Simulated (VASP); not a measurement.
# TiOs3 (Pm-3m) in VASP: relaxation of cell and atoms with PBE

Aim: the relaxation of cell and atoms of TiOs3 with PBE.

Everything below comes from runs of VASP 6.6.1. Logs are shortened: lines on timing, memory, paths and dates and some standing lists are left out, and cuts for length are marked.

### 1 The cell of the first run

The structure is cubic, space group Pm-3m (No. 221). The conventional cell has a = 3.888 Å, b = 3.888 Å, c = 3.888 Å, α = 90.00°, β = 90.00°, γ = 90.00°. Within 3.6 Å of Ti (site symmetry m-3m) lie 12 Os at 2.75 Å. Within 3.6 Å of Os (site symmetry 4/mmm) lie 4 Ti at 2.75 Å and 8 Os at 2.75 Å.

### 2 Relaxation of cell and atoms, PBE

The input, INCAR:

```
SYSTEM = TiOs3
  PREC = Accurate
  ENCUT = 600
  EDIFF = 1E-7
  ISMEAR = 1
  SIGMA = 0.1
  LREAL = .False.
  LASPH = .True.
  NELM = 120
  ALGO = Normal
  ISIF = 3
  LWAVE = .False.
  LCHARG = .False.
  GGA = PE
  IBRION = 2
  NSW = 80
  EDIFFG = -0.01
  GGA_COMPAT = .False.
  NELMIN = 4
```

The input, KPOINTS:

```
regular mesh
0
Gamma
  7 7 7
  0 0 0
```

The input, POSCAR:

```
TiOs3
1.0
    3.8877340000      0.0000000000      0.0000000000
    0.0000000000      3.8877340000      0.0000000000
    0.0000000000      0.0000000000      3.8877340000
Ti Os
1 3
Direct
    0.0000000000      0.0000000000      0.0000000000
    0.5000000000      0.5000000000      0.0000000000
    0.5000000000      0.0000000000      0.5000000000
    0.0000000000      0.5000000000      0.5000000000
```

Potentials or basis: VASP PAW PBE potentials, release 64 (Ti_sv, Os).

The run is started by

```console
cat potpaw_PBE.64/Ti_sv/POTCAR potpaw_PBE.64/Os/POTCAR > POTCAR
mpirun -np 1 vasp_std > vasp.out
```

OUTCAR:

```text
SYSTEM = TiOs3
   PREC = Accurate
   ENCUT = 600
   EDIFF = 1E-7
   ISMEAR = 1
   LREAL = .False.
   LASPH = .True.
   NELM = 120
   ISIF = 3
   GGA = PE
   IBRION = 2
   NSW = 80
   EDIFFG = -0.01
   NELMIN = 4

 ion  position               nearest neighbor table
   1  0.000  0.000  0.000-   2 2.75   3 2.75   4 2.75   3 2.75   4 2.75   2 2.75   4 2.75   4 2.75
                             2 2.75   3 2.75   3 2.75   2 2.75
   2  0.500  0.500  0.000-   1 2.75   3 2.75   4 2.75   3 2.75   4 2.75   1 2.75   3 2.75   3 2.75
                             1 2.75   4 2.75   4 2.75   1 2.75
   3  0.500  0.000  0.500-   1 2.75   2 2.75   4 2.75   1 2.75   2 2.75   2 2.75   4 2.75   2 2.75
                             1 2.75   4 2.75   1 2.75   4 2.75
   4  0.000  0.500  0.500-   1 2.75   2 2.75   3 2.75   1 2.75   2 2.75   1 2.75   3 2.75   1 2.75
                             2 2.75   3 2.75   2 2.75   3 2.75

  LATTYP: Found a simple cubic cell.
 ALAT       =     3.8877340000

  Lattice vectors:

 A1 = (   3.8877340000,   0.0000000000,   0.0000000000)
 A2 = (   0.0000000000,   3.8877340000,   0.0000000000)
 A3 = (   0.0000000000,   0.0000000000,   3.8877340000)

Analysis of symmetry for initial positions (statically):
=====================================================================
 Subroutine PRICEL returns:
 Original cell was already a primitive cell.

 Routine SETGRP: Setting up the symmetry group for a
 simple cubic supercell.

 Subroutine GETGRP returns: Found 48 space group operations
 (whereof 48 operations were pure point group operations)
 out of a pool of 48 trial point group operations.

The static configuration has the point symmetry O_h .

Analysis of symmetry for dynamics (positions and initial velocities):
=====================================================================
 Subroutine PRICEL returns:
 Original cell was already a primitive cell.

 Routine SETGRP: Setting up the symmetry group for a
 simple cubic supercell.

 Subroutine GETGRP returns: Found 48 space group operations
 (whereof 48 operations were pure point group operations)
 out of a pool of 48 trial point group operations.

The dynamic configuration has the point symmetry O_h .

 Subroutine INISYM returns: Found 48 space group operations
 (whereof 48 operations are pure point group operations),
 and found     1 'primitive' translations

----------------------------------------------------------------------------------------

                                     Primitive cell

  volume of cell :      58.7611

  direct lattice vectors                    reciprocal lattice vectors
     3.887734000  0.000000000  0.000000000     0.257219244  0.000000000  0.000000000
     0.000000000  3.887734000  0.000000000     0.000000000  0.257219244  0.000000000
     0.000000000  0.000000000  3.887734000     0.000000000  0.000000000  0.257219244

  length of vectors
     3.887734000  3.887734000  3.887734000     0.257219244  0.257219244  0.257219244

  position of ions in fractional coordinates (direct lattice)
     0.000000000  0.000000000  0.000000000
     0.500000000  0.500000000  0.000000000
     0.500000000  0.000000000  0.500000000
     0.000000000  0.500000000  0.500000000

  ion indices of the primitive-cell ions
   primitive index   ion index
                 1           1
                 2           2
                 3           3
                 4           4

----------------------------------------------------------------------------------------

 KPOINTS: regular mesh

Automatic generation of k-mesh.
 Grid dimensions read from file:
 generate k-points for:    7    7    7

 Generating k-lattice:

  Cartesian coordinates                     Fractional coordinates (reciprocal lattice)
     0.036745606  0.000000000  0.000000000     0.142857143  0.000000000  0.000000000
     0.000000000  0.036745606  0.000000000     0.000000000  0.142857143  0.000000000
     0.000000000  0.000000000  0.036745606     0.000000000  0.000000000  0.142857143

  Length of vectors
     0.036745606  0.036745606  0.036745606

  Shift w.r.t. Gamma in fractional coordinates (k-lattice)
     0.000000000  0.000000000  0.000000000

 Subroutine IBZKPT returns following result:
 ===========================================

 Found     20 irreducible k-points:

 Following reciprocal coordinates:
            Coordinates               Weight
  0.000000  0.000000  0.000000      1.000000
  0.142857  0.000000  0.000000      6.000000
  0.285714  0.000000  0.000000      6.000000
  0.428571  0.000000  0.000000      6.000000
  0.142857  0.142857  0.000000     12.000000
  0.285714  0.142857  0.000000     24.000000
[... 12 lines left out ...]
  0.428571  0.428571  0.285714     24.000000
  0.428571  0.428571  0.428571      8.000000
   k-points           NKPTS =     20   k-points in BZ     NKDIM =     20   number of bands    NBANDS=     22
   number of dos      NEDOS =    301   number of ions     NIONS =      4
   total plane-waves  NPLWV =  32768
   dimension x,y,z NGX =    32 NGY =   32 NGZ =   32
   dimension x,y,z NGXF=    64 NGYF=   64 NGZF=   64
   ions per type =               1   3
   NGX,Y,Z   is equivalent  to a cutoff of  13.68, 13.68, 13.68 a.u.
   NGXF,Y,Z  is equivalent  to a cutoff of  27.37, 27.37, 27.37 a.u.
 SYSTEM =  TiOs3
   PREC   = accura    normal or accurate (medium, high low for compatibility)
   ISTART =      0    job   : 0-new  1-cont  2-samecut
   ICHARG =      2    charge: 1-file 2-atom 10-const
   ISPIN  =      1    spin polarized calculation?
   LNONCOLLINEAR =      F non collinear calculations
   LSORBIT =      F    spin-orbit coupling
   LASPH  =      T    aspherical Exc in radial PAW
   ENCUT  =  600.0 eV  44.10 Ry    6.64 a.u.   7.76  7.76  7.76*2*pi/ulx,y,z
   NELM   =    120;   NELMIN=  4; NELMDL= -5     # of ELM steps
   EDIFF  = 0.1E-06   stopping-criterion for ELM
   LREAL  =      F    real-space projection
   EDIFFG = -.1E-01   stopping-criterion for IOM
   NSW    =     80    number of steps for IOM
   IBRION =      2    ionic relax: 0-MD 1-quasi-New 2-CG
   NFREE  =      1    steps in history (QN), initial steepest desc. (CG)
   ISIF   =      3    stress and relaxation
   ISYM   =      2    0-nonsym 1-usesym 2-fastsym
   POTIM  = 0.5000    time-step for ionic-motion
   TEBEG  =    0.0;   TEEND  =   0.0 temperature during run
   PSTRESS=    0.0 pullay stress
   NELECT =      36.0000    total number of electrons
   NUPDOWN=      -1.0000    fix difference up-down
   EMIN   =  10.00;   EMAX   =-10.00  energy-range for DOS
   EFERMI =   0.00;   METHOD = LEGACY
   ISMEAR =     1;   SIGMA  =   0.10  broadening in eV -4-tet -1-fermi 0-gaus
   EFERMI_NEDOS =   21; number of points for ismear=-14 and -15
   IALGO  =     38    algorithm
   IMIX   =      4    mixing-type and parameters
     AMIX     =   0.40;   BMIX     =  1.00
     AMIX_MAG =   1.60;   BMIX_MAG =  1.00
  volume/ion in A,a.u.               =      14.69        99.13
  Fermi-wavevector in a.u.,A,eV,Ry     =   1.390419  2.627511 26.303679  1.933266
  Thomas-Fermi vector in A             =   2.514356
   LORBIT       =      0    0 simple, 1 ext, 2 COOP (PROOUT), +10 PAW based schemes
   GGA     = PE    functional components
   LHFCALC =     F    Hartree Fock is set to
   AEXX    =    0.0000 exact exchange contribution
   IVDW    =     0    specifies the selected vdW correction
   LEPSILON=     F    determine dielectric tensor
   LRPA    =     F    only Hartree local field effects (RPA)
 conjugate gradient relaxation of ions
 non-spin polarized calculation
 Methfessel and Paxton  Order N= 1 SIGMA  =   0.10
  energy-cutoff  :      600.00
  volume of cell :       58.76
 maximum number of plane-waves:      1973
 NGX is ok and might be reduce to    32

--------------------------------------- Ionic step        1  -------------------------------------------

 number of electron      36.0000002 magnetization

 Free energy of the ion-electron system (eV)
  ---------------------------------------------------
  ext. energy  EPLUGINS =         0.00000000
  ---------------------------------------------------
  free energy    TOTEN  =       -42.10575004 eV

  energy without entropy =      -42.10362412  energy(sigma->0) =      -42.10504140

------------------------ aborting loop because EDIFF is reached ----------------------------------------

  FORCE on cell =-STRESS in cart. coord.  units (eV):
  Direction    XX          YY          ZZ          XY          YZ          ZX
  --------------------------------------------------------------------------------------
  -------------------------------------------------------------------------------------
  Total       -0.5018916     -0.5018916     -0.5018916     -0.0000000     -0.0000000      0.0000000
  in kB      -13.6845627    -13.6845627    -13.6845627     -0.0000000     -0.0000000      0.0000000
  external PRESSURE =     -13.6845627 kB  Pullay stress =       0.0000000 kB
[... 61 lines left out ...]
  energy  without entropy=      -42.0945539453  energy(sigma->0) =      -42.09559307

--------------------------------------- Ionic step        3  -------------------------------------------

 number of electron      36.0000003 magnetization

 Free energy of the ion-electron system (eV)
  ---------------------------------------------------
  ext. energy  EPLUGINS =         0.00000000
  ---------------------------------------------------
  free energy    TOTEN  =       -42.10689123 eV

  energy without entropy =      -42.10489755  energy(sigma->0) =      -42.10622667

 E-fermi :   8.6888     XC(G=0): -13.4366

 val. band max:        8.6503306141   @ k =   0.2857   0.2857   0.1429
 cond. band min:       8.7143624439   @ k =   0.4286   0.0000   0.0000
 fundamental gap:      0.0640318297
 Fermi energy:         8.6887883941

 k-point     1 :       0.0000    0.0000    0.0000
  band No.  band energies     occupation
      1     -47.6967      2.00000
      2     -23.9627      2.00000
      3     -23.9627      2.00000
      4     -23.9627      2.00000
      5      -0.5781      2.00000
      6       2.3118      2.00000
[... 520 lines left out ...]
  FREE ENERGIE OF THE ION-ELECTRON SYSTEM (eV)
  ---------------------------------------------------
  free  energy   TOTEN  =       -42.1068912332 eV

  energy  without entropy=      -42.1048975540  energy(sigma->0) =      -42.10622667

 reached required accuracy - stopping structural energy minimisation
```

Wall time 73 s (1 thread of Intel Xeon 8481C, shared host); peak memory 0.2 GiB.

Results:

```yaml
Free_energy: -42.1069 eV
Relaxed_volume: 14.62 Å³/atom
Relaxed_cell: a = 3.882 Å, b = 3.882 Å, c = 3.882 Å, α = 90.00°, β = 90.00°, γ = 90.00°
Space_group_after_relaxing_to_0.1_Å: Pm-3m (No. 221)
Energy_gained_by_relaxing: 0.3 meV/atom
Ionic_steps: 3
Pressure_after_relaxing: 0.0 GPa
Band_gap_on_the_k_mesh: zero (bands 18 and 19 overlap by 3.51 eV)
```

The path:
| step | energy change (eV) | largest force (eV/Å) | pressure (GPa) | volume (Å³) |
| --- | --- | --- | --- | --- |
| 1 | 0.0000 | 0.0000 | -1.37 | 58.76 |
| 2 | 0.0096 | 0.0000 | 4.41 | 57.70 |
| 3 | -0.0011 | 0.0000 | 0.01 | 58.50 |

Final structure:
```
Ti Os
1.0
     3.88193    0.00000    0.00000
     0.00000    3.88193    0.00000
     0.00000    0.00000    3.88193
Ti Os
1 3
Direct
  0.00000 0.00000 0.00000
  0.50000 0.50000 0.00000
  0.50000 0.00000 0.50000
  0.00000 0.50000 0.50000
```

Caveat: spin-orbit coupling is left out, which moves the levels of the heavy elements.

The gap in the log of VASP goes by the Fermi energy; the results here count the filled bands.